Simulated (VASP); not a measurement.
Crystal: ZrH5.

```xyz
6
Lattice="4.4010 0.0000 0.0000 -2.2005 3.8114 0.0000 0.0000 0.0000 3.6135" Properties=species:S:1:pos:R:3 pbc="T T T"
Zr    0.0000    0.0000    0.0000
H     2.2005    0.0000    1.8067
H     1.1003    1.9057    1.8067
H    -1.1003    1.9057    1.8067
H     0.0000    2.5409    0.0000
H     2.2005    1.2705    0.0000
```

The cell was generated, and may not be a known phase.

| Property | Result |
| --- | --- |
| Program | VASP 6.6.1 |
| Task | relaxation of cell and atoms |
| Functional | PBE |
| Potentials or basis | VASP PAW PBE potentials, release 64 (Zr_sv, H) |
| Cutoff | 500 eV |
| k mesh | 4 × 4 × 5 |
| Occupations | gaussian, width 0.2 eV |
| Spin | no spin polarisation |

At the start: pressure -27.0 GPa; volume 10.10 Å³/atom.

How do energy, volume and symmetry change on relaxing?

Over 6 steps the energy falls by 584.4 meV/atom and the volume is 5.78 Å³/atom (-42.8 %); space group P6/mmm (No. 191, to 0.1 Å) before and after.

Step by step:
| step | energy change (eV) | largest force (eV/Å) | pressure (GPa) | volume (Å³) |
| --- | --- | --- | --- | --- |
| 1 | 0.0000 | 0.0000 | -26.99 | 60.61 |
| 2 | -2.3214 | 0.0000 | -23.78 | 46.86 |
| 3 | -3.3857 | 0.0000 | -10.58 | 37.99 |
| 4 | -0.6529 | 0.0000 | 105.23 | 23.71 |
| 5 | -3.4926 | 0.0000 | -3.94 | 35.77 |
| 6 | -3.5061 | 0.0000 | 0.11 | 34.68 |

Final structure:
```
Zr H
1.0
     3.57080    0.00000    0.00000
    -1.78540    3.09241    0.00000
     0.00000    0.00000    3.14099
Zr H
1 5
Cartesian
  3.5708 0.0000 0.0000
  1.7854 0.0000 1.5705
  0.8927 1.5462 1.5705
  2.6781 1.5462 1.5705
  0.0000 2.0616 3.1410
  1.7854 1.0308 0.0000
```

Caveat: the k points lie up to 0.51 Å⁻¹ apart in the final cell, too coarse for converged energies and pressures of a metal; the volume moved by over 15 % at a fixed basis, so the end points are rough; an odd number of electrons without spin polarisation forces a metal; a magnetic or distorted state may lie lower.

The PBE cell relaxation behind this (6 atoms in its input) took 80 s (wall time) on one MPI rank of Intel Xeon (Emerald Rapids). The command was `mpirun -np 1 vasp_std > vasp.out`. The host was shared, so the time is rough.
